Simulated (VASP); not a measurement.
Si3N4:

```
Si N
1.0
     4.53122    0.00000    0.00000
     0.00000    4.53122    0.00000
     0.00000    0.00000    4.53122
Si N
3 4
Direct
  0.00000 0.00000 0.50000
  0.50000 0.00000 0.00000
  0.00000 0.50000 0.00000
  0.72378 0.27622 0.27622
  0.27622 0.72378 0.27622
  0.27622 0.27622 0.72378
  0.72378 0.72378 0.72378
```

The cell was generated, and may not be a known phase.

| Property | Result |
| --- | --- |
| Program | VASP 6.6.1 |
| Task | relaxation of cell and atoms |
| Functional | PBE |
| Potentials or basis | VASP PAW PBE potentials, release 64 (Si, N) |
| Cutoff | 600 eV |
| k mesh | 4 × 4 × 4 |
| Occupations | gaussian, width 0.1 eV |
| Spin | no spin polarisation |

At the start: pressure -37.5 GPa; volume 13.29 Å³/atom.

Q: Where does the relaxation end?

A: Over 8 steps the energy falls by 958.7 meV/atom and the volume is 10.06 Å³/atom (-24.3 %); space group P-43m (No. 215, to 0.1 Å) before and after.

The path:
| step | energy change (eV) | largest force (eV/Å) | pressure (GPa) | volume (Å³) |
| --- | --- | --- | --- | --- |
| 1 | 0.0000 | 4.3120 | -37.51 | 93.03 |
| 2 | -4.4619 | 0.6657 | 66.01 | 57.11 |
| 3 | -6.0509 | 2.2072 | 5.16 | 66.25 |
| 4 | -6.0587 | 2.0510 | 8.31 | 65.55 |
| 5 | -6.6572 | 0.1902 | 6.49 | 68.12 |
| 6 | -6.6785 | 0.2349 | 6.25 | 68.71 |
| 7 | -6.6523 | 0.3345 | -7.56 | 72.73 |
| 8 | -6.7111 | 0.0212 | -0.03 | 70.39 |

Final structure:
```yaml
crystal:
  lattice:
    - [4.12897, 0.00000, 0.00000]
    - [0.00000, 4.12897, 0.00000]
    - [0.00000, 0.00000, 4.12897]
  atoms:
    - { symbol: Si, position: [0.00000, 0.00000, 0.50000] }
    - { symbol: Si, position: [0.50000, 0.00000, 0.00000] }
    - { symbol: Si, position: [0.00000, 0.50000, 0.00000] }
    - { symbol: N, position: [0.76034, 0.23966, 0.23966] }
    - { symbol: N, position: [0.23966, 0.76034, 0.23966] }
    - { symbol: N, position: [0.23966, 0.23966, 0.76034] }
    - { symbol: N, position: [0.76034, 0.76034, 0.76034] }
```

Caveat: the volume moved by over 15 % at a fixed basis, so the end points are rough.

Timing: the PBE cell relaxation behind this (7 atoms in its input) took 1.7 min of wall time on one MPI rank of Intel Xeon 8481C. Launch command: `mpirun -np 1 vasp_std > vasp.out`. The host was shared, so the time is rough.
